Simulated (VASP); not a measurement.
# BaZrO3 (Pm-3m) in VASP: further runs

The runs below take BaZrO3 through single point, with LDA.

All numbers are computed with VASP 6.6.1; they aren't measurements. Logs are shortened: lines on timing, memory, paths and dates and some standing lists are left out, and cuts for length are marked.

## Step 1: The cell of the first run

Symmetry: Pm-3m, No. 221, cubic system. Conventional cell: a = 4.148 Å, b = 4.148 Å, c = 4.148 Å, α = 90.00°, β = 90.00°, γ = 90.00°. Within 3.9 Å of Ba (site symmetry m-3m) lie 12 O at 2.93 Å and 8 Zr at 3.59 Å. O (site symmetry 4/mmm) has 2 Zr at 2.07 Å within 2.7 Å. Zr (site symmetry m-3m) has 6 O at 2.07 Å within 2.7 Å.

## Step 2: Single point, LDA

Contents of INCAR:

```
SYSTEM = BaZrO3
PREC     = Accurate       ! precision mode
ENCUT    = 600            ! plane-wave cutoff, eV
EDIFF    = 1E-6           ! SCF threshold, eV
ISMEAR   = 0              ! smearing method
SIGMA    = 0.02           ! smearing width, eV
LREAL    = .FALSE.        ! projectors in reciprocal space
LASPH    = .TRUE.         ! aspherical terms in the spheres
NELM     = 120            ! most SCF steps
ALGO     = Normal         ! electronic algorithm
ISIF     = 2              ! what is computed and relaxed
LWAVE    = .FALSE.        ! write WAVECAR
LCHARG   = .FALSE.        ! write CHGCAR
GGA      = CA             ! functional
NBANDS   = 28             ! bands
GGA_COMPAT= .FALSE.
```

Contents of KPOINTS:

```
regular mesh
0
G
  6 6 6
  0 0 0
```

Contents of POSCAR:

```
BaZrO3
1.0
    4.1475222360      0.0000000000      0.0000000000
    0.0000000000      4.1475222360      0.0000000000
    0.0000000000      0.0000000000      4.1475222360
Ba O Zr
1 3 1
Direct
    0.0000000000      0.0000000000      0.0000000000
    0.5000000000      0.5000000000      0.0000000000
    0.0000000000      0.5000000000      0.5000000000
    0.5000000000      0.0000000000      0.5000000000
    0.5000000000      0.5000000000      0.5000000000
```

Potentials or basis: VASP PAW LDA potentials, release 64 (Ba_sv, O, Zr_sv).

Started as:

```
> cat potpaw_LDA.64/Ba_sv/POTCAR potpaw_LDA.64/O/POTCAR potpaw_LDA.64/Zr_sv/POTCAR > POTCAR
> mpirun -np 1 vasp_std > vasp.out
```

OUTCAR:

```text
SYSTEM = BaZrO3
   PREC = Accurate
   ENCUT = 600
   EDIFF = 1E-6
   ISMEAR = 0
   LREAL = .FALSE.
   LASPH = .TRUE.
   NELM = 120
   ISIF = 2
   GGA = CA

 ion  position               nearest neighbor table
   1  0.000  0.000  0.000-   2 2.93   3 2.93   4 2.93   3 2.93   4 2.93   2 2.93   3 2.93   3 2.93
                             2 2.93   4 2.93   4 2.93   2 2.93   5 3.59   5 3.59   5 3.59   5 3.59
   2  0.500  0.500  0.000-   5 2.07   5 2.07   1 2.93   1 2.93   1 2.93   1 2.93
   3  0.000  0.500  0.500-   5 2.07   5 2.07   1 2.93   1 2.93   1 2.93   1 2.93
   4  0.500  0.000  0.500-   5 2.07   5 2.07   1 2.93   1 2.93   1 2.93   1 2.93
   5  0.500  0.500  0.500-   2 2.07   3 2.07   4 2.07   2 2.07   4 2.07   3 2.07   1 3.59   1 3.59
                             1 3.59   1 3.59   1 3.59   1 3.59   1 3.59   1 3.59

  LATTYP: Found a simple cubic cell.
 ALAT       =     4.1475222360

  Lattice vectors:

 A1 = (   4.1475222360,   0.0000000000,   0.0000000000)
 A2 = (   0.0000000000,   4.1475222360,   0.0000000000)
 A3 = (   0.0000000000,   0.0000000000,   4.1475222360)

Analysis of symmetry for initial positions (statically):
=====================================================================
 Subroutine PRICEL returns:
 Original cell was already a primitive cell.

 Routine SETGRP: Setting up the symmetry group for a
 simple cubic supercell.

 Subroutine GETGRP returns: Found 48 space group operations
 (whereof 48 operations were pure point group operations)
 out of a pool of 48 trial point group operations.

The static configuration has the point symmetry O_h .

Analysis of symmetry for dynamics (positions and initial velocities):
=====================================================================
 Subroutine PRICEL returns:
 Original cell was already a primitive cell.

 Routine SETGRP: Setting up the symmetry group for a
 simple cubic supercell.

 Subroutine GETGRP returns: Found 48 space group operations
 (whereof 48 operations were pure point group operations)
 out of a pool of 48 trial point group operations.

The dynamic configuration has the point symmetry O_h .

 Subroutine INISYM returns: Found 48 space group operations
 (whereof 48 operations are pure point group operations),
 and found     1 'primitive' translations

----------------------------------------------------------------------------------------

                                     Primitive cell

  volume of cell :      71.3454

  direct lattice vectors                    reciprocal lattice vectors
     4.147522236  0.000000000  0.000000000     0.241107809  0.000000000  0.000000000
     0.000000000  4.147522236  0.000000000     0.000000000  0.241107809  0.000000000
     0.000000000  0.000000000  4.147522236     0.000000000  0.000000000  0.241107809

  length of vectors
     4.147522236  4.147522236  4.147522236     0.241107809  0.241107809  0.241107809

  position of ions in fractional coordinates (direct lattice)
     0.000000000  0.000000000  0.000000000
     0.500000000  0.500000000  0.000000000
     0.000000000  0.500000000  0.500000000
     0.500000000  0.000000000  0.500000000
     0.500000000  0.500000000  0.500000000

  ion indices of the primitive-cell ions
   primitive index   ion index
                 1           1
                 2           2
                 3           3
                 4           4
                 5           5

----------------------------------------------------------------------------------------

 KPOINTS: regular mesh

Automatic generation of k-mesh.
 Grid dimensions read from file:
 generate k-points for:    6    6    6

 Generating k-lattice:

  Cartesian coordinates                     Fractional coordinates (reciprocal lattice)
     0.040184635  0.000000000  0.000000000     0.166666667  0.000000000  0.000000000
     0.000000000  0.040184635  0.000000000     0.000000000  0.166666667  0.000000000
     0.000000000  0.000000000  0.040184635     0.000000000  0.000000000  0.166666667

  Length of vectors
     0.040184635  0.040184635  0.040184635

  Shift w.r.t. Gamma in fractional coordinates (k-lattice)
     0.000000000  0.000000000  0.000000000

 Subroutine IBZKPT returns following result:
 ===========================================

 Found     20 irreducible k-points:

 Following reciprocal coordinates:
            Coordinates               Weight
  0.000000  0.000000  0.000000      1.000000
  0.166667  0.000000  0.000000      6.000000
  0.333333  0.000000  0.000000      6.000000
  0.500000  0.000000  0.000000      3.000000
  0.166667  0.166667  0.000000     12.000000
  0.333333  0.166667  0.000000     24.000000
[... 12 lines left out ...]
  0.500000  0.500000  0.333333      6.000000
  0.500000  0.500000  0.500000      1.000000
   k-points           NKPTS =     20   k-points in BZ     NKDIM =     20   number of bands    NBANDS=     28
   number of dos      NEDOS =    301   number of ions     NIONS =      5
   total plane-waves  NPLWV =  46656
   dimension x,y,z NGX =    36 NGY =   36 NGZ =   36
   dimension x,y,z NGXF=    72 NGYF=   72 NGZF=   72
   ions per type =               1   3   1
   NGX,Y,Z   is equivalent  to a cutoff of  14.43, 14.43, 14.43 a.u.
   NGXF,Y,Z  is equivalent  to a cutoff of  28.86, 28.86, 28.86 a.u.
 SYSTEM =  BaZrO3
   PREC   = accura    normal or accurate (medium, high low for compatibility)
   ISTART =      0    job   : 0-new  1-cont  2-samecut
   ICHARG =      2    charge: 1-file 2-atom 10-const
   ISPIN  =      1    spin polarized calculation?
   LNONCOLLINEAR =      F non collinear calculations
   LSORBIT =      F    spin-orbit coupling
   LASPH  =      T    aspherical Exc in radial PAW
   ENCUT  =  600.0 eV  44.10 Ry    6.64 a.u.   8.28  8.28  8.28*2*pi/ulx,y,z
   NELM   =    120;   NELMIN=  2; NELMDL= -5     # of ELM steps
   EDIFF  = 0.1E-05   stopping-criterion for ELM
   LREAL  =      F    real-space projection
   EDIFFG = 0.1E-04   stopping-criterion for IOM
   NSW    =      0    number of steps for IOM
   IBRION =     -1    ionic relax: 0-MD 1-quasi-New 2-CG
   NFREE  =      0    steps in history (QN), initial steepest desc. (CG)
   ISIF   =      2    stress and relaxation
   ISYM   =      2    0-nonsym 1-usesym 2-fastsym
   POTIM  = 0.5000    time-step for ionic-motion
   TEBEG  =    0.0;   TEEND  =   0.0 temperature during run
   PSTRESS=    0.0 pullay stress
   NELECT =      40.0000    total number of electrons
   NUPDOWN=      -1.0000    fix difference up-down
   EMIN   =  10.00;   EMAX   =-10.00  energy-range for DOS
   EFERMI =   0.00;   METHOD = LEGACY
   ISMEAR =     0;   SIGMA  =   0.02  broadening in eV -4-tet -1-fermi 0-gaus
   EFERMI_NEDOS =   21; number of points for ismear=-14 and -15
   IALGO  =     38    algorithm
   IMIX   =      4    mixing-type and parameters
     AMIX     =   0.40;   BMIX     =  1.00
     AMIX_MAG =   1.60;   BMIX_MAG =  1.00
  volume/ion in A,a.u.               =      14.27        96.29
  Fermi-wavevector in a.u.,A,eV,Ry     =   1.349914  2.550968 24.793459  1.822268
  Thomas-Fermi vector in A             =   2.477462
   LORBIT       =      0    0 simple, 1 ext, 2 COOP (PROOUT), +10 PAW based schemes
   GGA     = CA    functional components
   LHFCALC =     F    Hartree Fock is set to
   AEXX    =    0.0000 exact exchange contribution
   IVDW    =     0    specifies the selected vdW correction
   LEPSILON=     F    determine dielectric tensor
   LRPA    =     F    only Hartree local field effects (RPA)
 non-spin polarized calculation
 Gauss-broadening in eV      SIGMA  =   0.02
  energy-cutoff  :      600.00
  volume of cell :       71.35
 maximum number of plane-waves:      2408
 NGX is ok and might be reduce to    36
   NGX = 17   NGY = 17   NGZ = 17

 number of electron      39.9999990 magnetization

 Free energy of the ion-electron system (eV)
  ---------------------------------------------------
  ext. energy  EPLUGINS =         0.00000000
  ---------------------------------------------------
  free energy    TOTEN  =       -45.74521534 eV

  energy without entropy =      -45.74521534  energy(sigma->0) =      -45.74521534

 E-fermi :   3.9597     XC(G=0): -11.3936

 val. band max:        3.7009467022   @ k =   0.5000   0.5000   0.5000
 cond. band min:       6.8341851436   @ k =   0.0000   0.0000   0.0000
 fundamental gap:      3.1332384414
 Fermi energy:         3.9596892566

 k-point     1 :       0.0000    0.0000    0.0000
  band No.  band energies     occupation
      1     -42.7663      2.00000
      2     -21.3418      2.00000
      3     -21.1511      2.00000
      4     -21.1511      2.00000
      5     -21.1511      2.00000
      6     -12.4086      2.00000
[... 20 lines left out ...]
     27      11.5368      0.00000
     28      11.5368      0.00000

 k-point     2 :       0.1667    0.0000    0.0000
  band No.  band energies     occupation
      1     -42.7653      2.00000
      2     -21.4222      2.00000
      3     -21.1489      2.00000
      4     -21.1489      2.00000
      5     -21.1258      2.00000
      6     -12.4299      2.00000
[... 20 lines left out ...]
     27      11.5392      0.00000
     28      12.0646      0.00000

 k-point     3 :       0.3333    0.0000    0.0000
  band No.  band energies     occupation
      1     -42.7632      2.00000
      2     -21.5657      2.00000
      3     -21.1445      2.00000
      4     -21.1445      2.00000
      5     -21.0855      2.00000
      6     -12.5686      2.00000
[... 20 lines left out ...]
     27      11.5386      0.00000
     28      11.7492      0.00000

 k-point     4 :       0.5000    0.0000    0.0000
  band No.  band energies     occupation
      1     -42.7622      2.00000
      2     -21.6327      2.00000
      3     -21.1423      2.00000
      4     -21.1423      2.00000
      5     -21.0670      2.00000
      6     -12.6434      2.00000
[... 454 lines left out ...]
     27      12.1112      0.00000
     28      12.8477      0.00000

 k-point    19 :       0.5000    0.5000    0.3333
  band No.  band energies     occupation
      1     -42.7551      2.00000
      2     -21.4230      2.00000
      3     -21.4230      2.00000
      4     -21.3518      2.00000
      5     -21.1946      2.00000
      6     -11.3773      2.00000
[... 20 lines left out ...]
     27      12.3912      0.00000
     28      13.2184      0.00000

 k-point    20 :       0.5000    0.5000    0.5000
  band No.  band energies     occupation
      1     -42.7540      2.00000
      2     -21.4198      2.00000
      3     -21.4198      2.00000
      4     -21.4198      2.00000
      5     -21.1836      2.00000
      6     -11.0490      2.00000
[... 20 lines left out ...]
     27      13.0854      0.00000
     28      13.0854      0.00000

------------------------ aborting loop because EDIFF is reached ----------------------------------------

  FORCE on cell =-STRESS in cart. coord.  units (eV):
  Direction    XX          YY          ZZ          XY          YZ          ZX
  --------------------------------------------------------------------------------------
  -------------------------------------------------------------------------------------
  Total        0.5908217      0.5908217      0.5908217     -0.0000000     -0.0000000      0.0000000
  in kB       13.2678583     13.2678583     13.2678583     -0.0000000     -0.0000000      0.0000000
  external PRESSURE =      13.2678583 kB  Pullay stress =       0.0000000 kB

 VOLUME and BASIS-vectors are now :
 -----------------------------------------------------------------------------
  energy-cutoff  :      600.00
  volume of cell :       71.35
      direct lattice vectors                 reciprocal lattice vectors
     4.147522236  0.000000000  0.000000000     0.241107809  0.000000000  0.000000000
     0.000000000  4.147522236  0.000000000     0.000000000  0.241107809  0.000000000
     0.000000000  0.000000000  4.147522236     0.000000000  0.000000000  0.241107809

 POSITION                                       TOTAL-FORCE (eV/Angst)
 -----------------------------------------------------------------------------------
      0.00000      0.00000      0.00000         0.000000      0.000000      0.000000
      2.07376      2.07376      0.00000         0.000000      0.000000      0.000000
      0.00000      2.07376      2.07376         0.000000      0.000000      0.000000
      2.07376      0.00000      2.07376         0.000000      0.000000      0.000000
      2.07376      2.07376      2.07376         0.000000      0.000000      0.000000
 -----------------------------------------------------------------------------------
    total drift:                                0.000000      0.000000      0.000000

  FREE ENERGIE OF THE ION-ELECTRON SYSTEM (eV)
  ---------------------------------------------------
  free  energy   TOTEN  =       -45.7452153354 eV

  energy  without entropy=      -45.7452153354  energy(sigma->0) =      -45.74521534
```

Run time: 27 s. Hardware: 1 thread of Intel Xeon 8481C, shared host; peak memory 0.2 GiB.

What came out:

```yaml
Free_energy: -45.7452 eV
Pressure: 1.3 GPa
Band_gap_on_the_k_mesh: 3.13 eV (least direct gap 3.31 eV)
```

Levels at points of the mesh, in eV from the valence-band top:
```tsv
k point	band 18	band 19	band 20	band 21	band 22	band 23
(0.00, 0.00, 0.00)	-0.18	-0.18	-0.18	3.13	3.13	3.13
(0.50, 0.00, 0.00)	-1.81	-0.40	-0.40	3.62	5.86	5.86
(0.50, 0.50, 0.00)	-0.93	-0.70	-0.08	5.83	5.83	6.57
(0.50, 0.50, 0.50)	0.00	0.00	0.00	6.04	6.04	6.04
```

Caveat: spin-orbit coupling is left out, which moves the levels of the heavy elements. A k mesh can miss the band edges.

## Step 3: Single point, LDA

Contents of INCAR:

```
PREC     = Accurate       # precision mode
ENCUT    = 600            # plane-wave cutoff, eV
EDIFF    = 1E-6           # SCF threshold, eV
ISMEAR   = 0              # smearing method
SIGMA    = 0.02           # smearing width, eV
LREAL    = F              # projectors in reciprocal space
LASPH    = T              # aspherical terms in the spheres
NELM     = 120            # most SCF steps
ALGO     = Normal         # electronic algorithm
ISIF     = 2              # what is computed and relaxed
LWAVE    = F              # write WAVECAR
LCHARG   = F              # write CHGCAR
GGA      = CA             # functional
NBANDS   = 28             # bands
GGA_COMPAT= F
```

Contents of KPOINTS:

```
Automatic mesh
0
Gamma
  6 6 6
```

POSCAR is that of step 2.

Potentials or basis: VASP PAW LDA potentials, release 64 (Ba_sv, O, Zr_sv).

Started as:

```
> cat potpaw_LDA.64/Ba_sv/POTCAR potpaw_LDA.64/O/POTCAR potpaw_LDA.64/Zr_sv/POTCAR > POTCAR
> mpirun -np 1 vasp_std > vasp.out
```

Run time: 42 s. Hardware: 1 thread of Intel Xeon 8481C, shared host; peak memory 0.2 GiB.

Results (log left out):

```yaml
Free_energy: -45.7452 eV
Pressure: 1.3 GPa
Band_gap_on_the_k_mesh: 3.13 eV (least direct gap 3.31 eV)
```

Levels at points of the mesh, in eV from the valence-band top:
```csv
k point,band 18,band 19,band 20,band 21,band 22,band 23
"(0.00, 0.00, 0.00)",-0.18,-0.18,-0.18,3.13,3.13,3.13
"(0.50, 0.00, 0.00)",-1.81,-0.40,-0.40,3.62,5.86,5.86
"(0.50, 0.50, 0.00)",-0.93,-0.70,-0.08,5.83,5.83,6.57
"(0.50, 0.50, 0.50)",0.00,0.00,0.00,6.04,6.04,6.04
```

Caveat: spin-orbit coupling is left out, which moves the levels of the heavy elements. A k mesh can miss the band edges.

## Step 4: Single point, LDA

Contents of INCAR:

```
PREC = Accurate
ENCUT = 600
EDIFF = 1E-6
ISMEAR = 0
SIGMA = 0.02
LREAL = F
LASPH = T
NELM = 120
ALGO = Normal
ISIF = 2
LWAVE = F
LCHARG = F
NBANDS = 28
GGA_COMPAT = F
```

KPOINTS is that of step 3.

POSCAR is that of step 3.

Started as:

```
> cat potpaw_LDA.64/Ba_sv/POTCAR potpaw_LDA.64/O/POTCAR potpaw_LDA.64/Zr_sv/POTCAR > POTCAR
> mpirun -np 1 vasp_std > vasp.out
```

Run time: 34 s. Hardware: 1 thread of Intel Xeon 8481C, shared host; peak memory 0.2 GiB.

It converged, with:

| Item | Value |
| --- | --- |
| Free energy | -45.7452 eV |
| Pressure | 1.3 GPa |
| Band gap on the k mesh | 3.13 eV (least direct gap 3.31 eV) |

Levels at points of the mesh, in eV from the valence-band top:
| k point | band 17 | band 18 | band 19 | band 20 | band 21 | band 22 | band 23 | band 24 |
| --- | --- | --- | --- | --- | --- | --- | --- | --- |
| (0.00, 0.00, 0.00) | -1.05 | -0.18 | -0.18 | -0.18 | 3.13 | 3.13 | 3.13 | 4.55 |
| (0.50, 0.00, 0.00) | -1.81 | -1.81 | -0.40 | -0.40 | 3.62 | 5.86 | 5.86 | 6.45 |
| (0.50, 0.50, 0.00) | -0.93 | -0.93 | -0.70 | -0.08 | 5.83 | 5.83 | 6.57 | 6.66 |
| (0.50, 0.50, 0.50) | -2.57 | 0.00 | 0.00 | 0.00 | 6.04 | 6.04 | 6.04 | 7.25 |

Caveat: spin-orbit coupling is left out, which moves the levels of the heavy elements.

(Continued in part 2 of 2.)
